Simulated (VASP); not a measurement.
# Al3Cu (P4/mmm) in VASP: relaxation of cell and atoms with PBEsol

Aim: the relaxation of cell and atoms of Al3Cu with PBEsol.

Everything below comes from runs of VASP 6.6.1. Logs are shortened: lines on timing, memory, paths and dates and some standing lists are left out, and cuts for length are marked.

**1. The cell of the first run**

It takes space group P4/mmm (No. 123, tetragonal). Conventional cell: a = 2.780 Å, b = 2.780 Å, c = 7.603 Å, α = 90.00°, β = 90.00°, γ = 90.00°. Al (site symmetry 4/mmm) has 16 Al at 2.78 to 3.93 Å and 2 Cu at 3.80 Å within 4.0 Å. Al (site symmetry 4mm) has 4 Cu at 2.58 Å and 9 Al at 2.78 to 3.36 Å within 3.4 Å. Within 3.4 Å of Cu (site symmetry 4/mmm) lie 8 Al at 2.58 Å and 4 Cu at 2.78 Å.

**2. Relaxation of cell and atoms, PBEsol**

Contents of INCAR:

```
SYSTEM = Al3Cu
  ALGO = Fast
  EDIFF = 1E-6
  EDIFFG = -0.001
  ENCUT = 600
  GGA = PS
  IBRION = 2
  ISIF = 3
  ISMEAR = -1
  LASPH = .TRUE.
  LCHARG = .FALSE.
  LREAL = .FALSE.
  LWAVE = .FALSE.
  NELM = 60
  NSW = 80
  PREC = Accurate
  SIGMA = 0.15
```

Contents of KPOINTS:

```
k-points
0
G
  16 16 6
  0 0 0
```

Contents of POSCAR:

```
Al3Cu
1.0
    2.7796830100      0.0000000000      0.0000000000
    0.0000000000      2.7796830100      0.0000000000
    0.0000000000      0.0000000000      7.6029571162
Al Cu
3 1
Direct
    0.0000000000      0.0000000000      0.5000000000
    0.5000000000      0.5000000000      0.2206884207
    0.5000000000      0.5000000000      0.7793115793
    0.0000000000      0.0000000000      0.0000000000
```

Potentials or basis: VASP PAW PBE potentials, release 64 (Al, Cu).

Run with:

```console
cat potpaw_PBE.64/Al/POTCAR potpaw_PBE.64/Cu/POTCAR > POTCAR
mpirun -np 1 vasp_std > vasp.out
```

OUTCAR:

```text
SYSTEM = Al3Cu
   EDIFF = 1E-6
   EDIFFG = -0.001
   ENCUT = 600
   GGA = PS
   IBRION = 2
   ISIF = 3
   ISMEAR = -1
   LASPH = .TRUE.
   LREAL = .FALSE.
   NELM = 60
   NSW = 80
   PREC = Accurate

 ion  position               nearest neighbor table
   1  0.000  0.000  0.500-   2 2.89   3 2.89   2 2.89   3 2.89   2 2.89   3 2.89   2 2.89   3 2.89

   2  0.500  0.500  0.221-   4 2.58   4 2.58   4 2.58   4 2.58   1 2.89   1 2.89   1 2.89   1 2.89
                             3 3.36
   3  0.500  0.500  0.779-   4 2.58   4 2.58   4 2.58   4 2.58   1 2.89   1 2.89   1 2.89   1 2.89
                             2 3.36
   4  0.000  0.000  0.000-   2 2.58   3 2.58   2 2.58   3 2.58   2 2.58   3 2.58   2 2.58   3 2.58

  LATTYP: Found a simple tetragonal cell.
 ALAT       =     2.7796830100
 C/A-ratio  =     2.7351885409

  Lattice vectors:

 A1 = (   2.7796830100,   0.0000000000,   0.0000000000)
 A2 = (   0.0000000000,   2.7796830100,   0.0000000000)
 A3 = (   0.0000000000,   0.0000000000,   7.6029571162)

Analysis of symmetry for initial positions (statically):
=====================================================================
 Subroutine PRICEL returns:
 Original cell was already a primitive cell.

 Routine SETGRP: Setting up the symmetry group for a
 simple tetragonal supercell.

 Subroutine GETGRP returns: Found 16 space group operations
 (whereof 16 operations were pure point group operations)
 out of a pool of 16 trial point group operations.

The static configuration has the point symmetry D_4h.

Analysis of symmetry for dynamics (positions and initial velocities):
=====================================================================
 Subroutine PRICEL returns:
 Original cell was already a primitive cell.

 Routine SETGRP: Setting up the symmetry group for a
 simple tetragonal supercell.

 Subroutine GETGRP returns: Found 16 space group operations
 (whereof 16 operations were pure point group operations)
 out of a pool of 16 trial point group operations.

The dynamic configuration has the point symmetry D_4h.

 Subroutine INISYM returns: Found 16 space group operations
 (whereof 16 operations are pure point group operations),
 and found     1 'primitive' translations

----------------------------------------------------------------------------------------

                                     Primitive cell

  volume of cell :      58.7453

  direct lattice vectors                    reciprocal lattice vectors
     2.779683010  0.000000000  0.000000000     0.359753251  0.000000000  0.000000000
     0.000000000  2.779683010  0.000000000     0.000000000  0.359753251  0.000000000
     0.000000000  0.000000000  7.602957116     0.000000000  0.000000000  0.131527771

  length of vectors
     2.779683010  2.779683010  7.602957116     0.359753251  0.359753251  0.131527771

  position of ions in fractional coordinates (direct lattice)
     0.000000000  0.000000000  0.500000000
     0.500000000  0.500000000  0.220688421
     0.500000000  0.500000000  0.779311579
     0.000000000  0.000000000  0.000000000

  ion indices of the primitive-cell ions
   primitive index   ion index
                 1           1
                 2           2
                 3           3
                 4           4

----------------------------------------------------------------------------------------

 KPOINTS: k-points

Automatic generation of k-mesh.
 Grid dimensions read from file:
 generate k-points for:   16   16    6

 Generating k-lattice:

  Cartesian coordinates                     Fractional coordinates (reciprocal lattice)
     0.022484578  0.000000000  0.000000000     0.062500000  0.000000000  0.000000000
     0.000000000  0.022484578  0.000000000     0.000000000  0.062500000  0.000000000
     0.000000000  0.000000000  0.021921295     0.000000000  0.000000000  0.166666667

  Length of vectors
     0.022484578  0.022484578  0.021921295

  Shift w.r.t. Gamma in fractional coordinates (k-lattice)
     0.000000000  0.000000000  0.000000000

 Subroutine IBZKPT returns following result:
 ===========================================

 Found    180 irreducible k-points:

 Following reciprocal coordinates:
            Coordinates               Weight
  0.000000  0.000000  0.000000      1.000000
  0.062500  0.000000  0.000000      4.000000
  0.125000  0.000000  0.000000      4.000000
  0.187500  0.000000  0.000000      4.000000
  0.250000  0.000000  0.000000      4.000000
  0.312500  0.000000  0.000000      4.000000
[... 16 lines left out ...]
  0.437500  0.125000  0.000000      8.000000
  0.500000  0.125000  0.000000      4.000000
 [... further k-points ...]
   k-points           NKPTS =    180   k-points in BZ     NKDIM =    180   number of bands    NBANDS=     14
   number of dos      NEDOS =    301   number of ions     NIONS =      4
   total plane-waves  NPLWV =  36864
   dimension x,y,z NGX =    24 NGY =   24 NGZ =   64
   dimension x,y,z NGXF=    48 NGYF=   48 NGZF=  128
   ions per type =               3   1
   NGX,Y,Z   is equivalent  to a cutoff of  14.35, 14.35, 13.99 a.u.
   NGXF,Y,Z  is equivalent  to a cutoff of  28.71, 28.71, 27.99 a.u.
 SYSTEM =  Al3Cu
   PREC   = accura    normal or accurate (medium, high low for compatibility)
   ISTART =      0    job   : 0-new  1-cont  2-samecut
   ICHARG =      2    charge: 1-file 2-atom 10-const
   ISPIN  =      1    spin polarized calculation?
   LNONCOLLINEAR =      F non collinear calculations
   LSORBIT =      F    spin-orbit coupling
   LASPH  =      T    aspherical Exc in radial PAW
   ENCUT  =  600.0 eV  44.10 Ry    6.64 a.u.   5.55  5.55 15.18*2*pi/ulx,y,z
   NELM   =     60;   NELMIN=  2; NELMDL= -5     # of ELM steps
   EDIFF  = 0.1E-05   stopping-criterion for ELM
   LREAL  =      F    real-space projection
   EDIFFG = -.1E-02   stopping-criterion for IOM
   NSW    =     80    number of steps for IOM
   IBRION =      2    ionic relax: 0-MD 1-quasi-New 2-CG
   NFREE  =      1    steps in history (QN), initial steepest desc. (CG)
   ISIF   =      3    stress and relaxation
   ISYM   =      2    0-nonsym 1-usesym 2-fastsym
   POTIM  = 0.5000    time-step for ionic-motion
   TEBEG  =    0.0;   TEEND  =   0.0 temperature during run
   PSTRESS=    0.0 pullay stress
   NELECT =      20.0000    total number of electrons
   NUPDOWN=      -1.0000    fix difference up-down
   EMIN   =  10.00;   EMAX   =-10.00  energy-range for DOS
   EFERMI =   0.00;   METHOD = LEGACY
   ISMEAR =    -1;   SIGMA  =   0.15  broadening in eV -4-tet -1-fermi 0-gaus
   EFERMI_NEDOS =   21; number of points for ismear=-14 and -15
   IALGO  =     68    algorithm
   IMIX   =      4    mixing-type and parameters
     AMIX     =   0.40;   BMIX     =  1.00
     AMIX_MAG =   1.60;   BMIX_MAG =  1.00
  volume/ion in A,a.u.               =      14.69        99.11
  Fermi-wavevector in a.u.,A,eV,Ry     =   1.143125  2.160193 17.779212  1.306735
  Thomas-Fermi vector in A             =   2.279821
   LORBIT       =      0    0 simple, 1 ext, 2 COOP (PROOUT), +10 PAW based schemes
   GGA     = PS    functional components
   LHFCALC =     F    Hartree Fock is set to
   AEXX    =    0.0000 exact exchange contribution
   IVDW    =     0    specifies the selected vdW correction
   LEPSILON=     F    determine dielectric tensor
   LRPA    =     F    only Hartree local field effects (RPA)
 conjugate gradient relaxation of ions
 non-spin polarized calculation
 RMM-DIIS sequential band-by-band and
  energy-cutoff  :      600.00
  volume of cell :       58.75
 maximum number of plane-waves:      1998
 NGX is ok and might be reduce to    24

--------------------------------------- Ionic step        1  -------------------------------------------

 number of electron      20.0000002 magnetization

 Free energy of the ion-electron system (eV)
  ---------------------------------------------------
  ext. energy  EPLUGINS =         0.00000000
  ---------------------------------------------------
  free energy    TOTEN  =       -17.00895218 eV

  energy without entropy =      -16.90743972  energy(sigma->0) =      -16.95819595

------------------------ aborting loop because EDIFF is reached ----------------------------------------

  FORCE on cell =-STRESS in cart. coord.  units (eV):
  Direction    XX          YY          ZZ          XY          YZ          ZX
  --------------------------------------------------------------------------------------
  -------------------------------------------------------------------------------------
  Total        0.2722300      0.2722300     -0.0341807      0.0000000      0.0000000      0.0000000
  in kB        7.4246062      7.4246062     -0.9322203      0.0000000      0.0000000      0.0000000
  external PRESSURE =       4.6389974 kB  Pullay stress =       0.0000000 kB
[... 95 lines left out ...]
  FREE ENERGIE OF THE ION-ELECTRON SYSTEM (eV)
  ---------------------------------------------------
  free  energy   TOTEN  =       -17.0097109730 eV

  energy  without entropy=      -16.9071997767  energy(sigma->0) =      -16.95845537

[... ionic steps 4 to 42 ...]

--------------------------------------- Ionic step       43  -------------------------------------------

 number of electron      20.0000004 magnetization

------------------------ aborting loop because EDIFF is reached ----------------------------------------
[... 71 lines left out ...]
--------------------------------------- Ionic step       45  -------------------------------------------

 number of electron      20.0000004 magnetization

 Free energy of the ion-electron system (eV)
  ---------------------------------------------------
  ext. energy  EPLUGINS =         0.00000000
  ---------------------------------------------------
  free energy    TOTEN  =       -17.01020816 eV

  energy without entropy =      -16.90673405  energy(sigma->0) =      -16.95847110

 E-fermi :   8.3760     XC(G=0): -10.9349

 val. band max:        8.3721167728   @ k =   0.3125   0.1875   0.3333
 cond. band min:       8.3798627446   @ k =   0.4375   0.1875   0.3333
 fundamental gap:      0.0077459718
 Fermi energy:         8.3760230321

 k-point     1 :       0.0000    0.0000    0.0000
  band No.  band energies     occupation
      1      -2.8143      2.00000
      2      -0.3906      2.00000
      3      -0.1009      2.00000
      4       3.8597      2.00000
      5       3.9532      2.00000
      6       4.7295      2.00000
      7       4.7295      2.00000
      8       5.1165      2.00000
      9       6.6412      1.99998
     10       8.9403      0.04543
     11      14.7145      0.00000
     12      14.9233      0.00000
     13      14.9233      0.00000
     14      16.2692      0.00000
[... 377 lines left out ...]
      1       1.9726      2.00000
      2       2.0997      2.00000
      3       2.8355      2.00000
      4       3.9680      2.00000
      5       4.0473      2.00000
      6       4.0993      2.00000
      7       4.7911      2.00000
      8       5.0169      2.00000
      9       5.1516      2.00000
     10       6.1802      2.00000
     11       6.5439      1.99999
     12      11.4386      0.00000
     13      12.4720      0.00000
     14      12.6585      0.00000

 [... further k-points ...]

------------------------ aborting loop because EDIFF is reached ----------------------------------------

  FORCE on cell =-STRESS in cart. coord.  units (eV):
  Direction    XX          YY          ZZ          XY          YZ          ZX
  --------------------------------------------------------------------------------------
  -------------------------------------------------------------------------------------
  Total        0.0021704      0.0021704      0.0035632      0.0000000      0.0000000     -0.0000000
  in kB        0.0590679      0.0590679      0.0969735      0.0000000      0.0000000     -0.0000000
  external PRESSURE =       0.0717031 kB  Pullay stress =       0.0000000 kB
[... 19 lines left out ...]
  FREE ENERGIE OF THE ION-ELECTRON SYSTEM (eV)
  ---------------------------------------------------
  free  energy   TOTEN  =       -17.0102081558 eV

  energy  without entropy=      -16.9067340513  energy(sigma->0) =      -16.95847110

 reached required accuracy - stopping structural energy minimisation
```

It took 19 min on 1 thread of AMD EPYC 9R45 (Zen 5), shared host; peak memory 0.32 GiB.

What came out:

```yaml
Free_energy: -17.0102 eV
Relaxed_volume: 14.72 Å³/atom
Relaxed_cell: a = 2.788 Å, b = 2.788 Å, c = 7.574 Å, α = 90.00°, β = 90.00°, γ = 90.00°
Space_group_after_relaxing_to_0.1_Å: P4/mmm (No. 123)
Energy_gained_by_relaxing: 0.3 meV/atom
Ionic_steps: 45
Pressure_after_relaxing: 0.0 GPa
Band_gap_on_the_k_mesh: zero (bands 10 and 11 overlap by 6.22 eV)
```

Step by step:
```csv
step,energy change (eV),largest force (eV/Å),pressure (GPa),volume (Å³)
1,0.0000,0.0575,0.46,58.75
3,-0.0008,0.0321,-0.17,59.03
5,-0.0008,0.0276,-0.13,59.08
7,-0.0008,0.0270,-0.26,59.09
9,-0.0012,0.0055,-0.14,58.90
11,-0.0012,0.0126,-0.21,58.96
13,-0.0012,0.0097,-0.05,58.94
15,-0.0012,0.0012,0.27,58.76
17,-0.0012,0.0052,0.02,58.84
19,-0.0013,0.0029,-0.07,58.89
21,-0.0013,0.0034,-0.04,58.88
23,-0.0013,0.0035,-0.02,58.87
25,-0.0013,0.0036,-0.05,58.87
27,-0.0013,0.0036,-0.01,58.87
29,-0.0013,0.0036,-0.08,58.87
31,-0.0013,0.0036,0.00,58.87
33,-0.0013,0.0031,-0.02,58.87
35,-0.0013,0.0031,-0.09,58.87
37,-0.0013,0.0031,-0.01,58.87
39,-0.0013,0.0017,0.08,58.87
41,-0.0013,0.0005,0.02,58.87
43,-0.0013,0.0005,0.10,58.87
45,-0.0013,0.0004,0.01,58.87
```

Final structure:
```
Al Cu
1.0
     2.78792    0.00000    0.00000
     0.00000    2.78792    0.00000
     0.00000    0.00000    7.57423
Al Cu
3 1
Direct
  0.00000 0.00000 0.50000
  0.50000 0.50000 0.22175
  0.50000 0.50000 0.77825
  0.00000 0.00000 0.00000
```

Caveat: the PAW data sets were made with another functional, which shifts forces and pressure a little.
